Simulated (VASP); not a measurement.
# CdPbS3: single point with PBEsol

CdPbS3:

```xyz
10
Lattice="3.3549 1.9370 5.9862 -3.3549 1.9370 5.9862 0.0000 -3.8739 5.9862" Properties=species:S:1:pos:R:3 pbc="T T T"
Cd    0.0000    0.0000   12.5853
Cd    0.0000    0.0000    3.6060
Pb    0.0000    0.0000   17.6857
Pb    0.0000    0.0000    8.7064
S     1.3876    1.9628    7.6976
S    -2.3936    0.2203    7.6976
S     1.0060   -2.1831    7.6976
S     1.9673    0.0258   10.6907
S    -0.9613   -1.7167   10.6907
S    -1.0060    1.6909   10.6907
```

```
Program             : VASP 6.6.1
Task                : single point
Functional          : PBEsol
Potentials or basis : VASP PAW PBE potentials, release 64 (Cd, Pb_d, S)
Cutoff              : 500 eV
k mesh              : 4 × 4 × 4
Occupations         : fermi-dirac, width 0.03 eV
Spin                : no spin polarisation
```

| Item | Value |
| --- | --- |
| Pressure | 0.2 GPa |
| Largest force | 0.024 eV/Å |
| Band gap on the k mesh | zero (filled and empty bands touch) |

Forces in eV/Å, atoms in the order of the input:
```
Cd   0.000  0.000  0.008
Cd   0.000  0.000  0.008
Pb   0.000  0.000 -0.008
Pb   0.000  0.000 -0.008
S   -0.004 -0.024  0.000
S    0.023  0.009  0.000
S   -0.019  0.015  0.000
S    0.004 -0.024  0.000
S   -0.023  0.009  0.000
S    0.019  0.015  0.000
```

Levels at points of the mesh, in eV from the Fermi level:
| k point | band 40 | band 41 | band 42 | band 43 | band 44 | band 45 | band 46 | band 47 | band 48 | band 49 |
| --- | --- | --- | --- | --- | --- | --- | --- | --- | --- | --- |
| (0.00, 0.00, 0.00) | -0.79 | -0.59 | -0.59 | -0.41 | -0.04 | -0.04 | 1.34 | 2.52 | 3.85 | 3.85 |
| (0.50, 0.00, 0.00) | -1.40 | -0.92 | -0.92 | -0.31 | -0.31 | 0.61 | 0.61 | 3.56 | 3.56 | 4.25 |
| (0.50, 0.50, 0.00) | -1.15 | -1.05 | -0.85 | -0.35 | -0.13 | 0.62 | 0.96 | 3.17 | 3.97 | 4.05 |
| (0.50, 0.50, 0.50) | -1.52 | -0.38 | -0.38 | -0.38 | -0.38 | 0.58 | 0.58 | 3.34 | 3.34 | 4.80 |

Wall time 5.2 min on 1 thread of Oxide Virtual Turin-like Processor (shared host), peak memory 0.44 GiB.

Caveat: semilocal functionals underestimate gaps, and a narrow one can read as zero; the PAW data sets were made with another functional, which shifts forces and pressure a little; spin-orbit coupling is left out, which moves the levels of the heavy elements.
